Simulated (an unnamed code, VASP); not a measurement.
**Two plane-wave programs on Ta2SeO**

File INCAR:

```
ALGO = Normal ; EDIFF = 1E-8
ENCUT = 520 ; GGA = PS
ISIF = 2 ; ISMEAR = -1
LASPH = T ; LCHARG = F
LEFG = T ; LREAL = F
LWAVE = F ; NBANDS = 25
NELM = 100 ; PREC = Accurate
SIGMA = 0.15
```

File KPOINTS:

```
k-points
0
Gamma
  12 12 10
```

The input POSCAR:

```
Ta2SeO
1.0
    3.5168106974      0.0000000000      0.0000000000
    0.0000000000      3.5168106974      0.0000000000
    0.0000000000      0.0000000000      4.8532366614
Ta Se O
2 1 1
Direct
    0.0000000000      0.0000000000      0.0000000000
    0.5000000000      0.5000000000      0.5000000000
    0.0000000000      0.0000000000      0.5000000000
    0.5000000000      0.5000000000      0.0000000000
```

Input for the unnamed code:

```yaml
crystal:
  lattice:
    - [3.5168106974, 0.0, 0.0]
    - [0.0, 3.5168106974, 0.0]
    - [0.0, 0.0, 4.8532366614]
  atoms:
    - { symbol: Ta, position: [0.0, 0.0, 0.0] }
    - { symbol: Ta, position: [0.5, 0.5, 0.5] }
    - { symbol: Se, position: [0.0, 0.0, 0.5] }
    - { symbol: O, position: [0.5, 0.5, 0.0] }
basis:
  ecutwfc: 420
kpoints:
  mp_grid: { grid: [12, 12, 10] }
hamiltonian:
  xc: pbesol
scf:
  occupations: { method: fermi_dirac, width: 0.15 }
output:
  forces: true
  stress: true
  eigenvalues: true
  efg: {}
checkpoint:
  read: start.run
  write: ck
  compress: false
  write_wavefunctions: false
  write_every: 100000
```

Alike in both runs: task electric field gradients; functional PBEsol; k mesh 12 × 12 × 10; occupations fermi-dirac, width 0.15 eV; no spin polarisation.

```csv
,VASP,unnamed code
version,VASP 6.6.1,unnamed code
potentials or method,"VASP PAW PBE potentials, release 64 (Ta_pv, Se, O)","scalar-relativistic, plane waves, PAW"
plane-wave cutoff (eV),520,420
valence electrons in the cell,34,48
```

```csv
,VASP,unnamed code,unnamed code less VASP
gap on the k mesh at the Fermi level (eV),none,none,-
pressure (GPa),0.6,0.0,-0.61
"traceless stress, the component that is largest in VASP (GPa)",0.08,0.00,-0.074
size of Vzz on the site where it differs most (V/Å²),319.5,349.9,+30.44
```

VASP's potentials were made for PBE, not for PBEsol. A gap of «none» marks a metal or a gap that the smearing closes. VASP's potentials hold 34 valence electrons a cell and the unnamed code's 48, so a difference there can come from the potentials and not from the codes.

Neither program's run includes spin-orbit coupling.
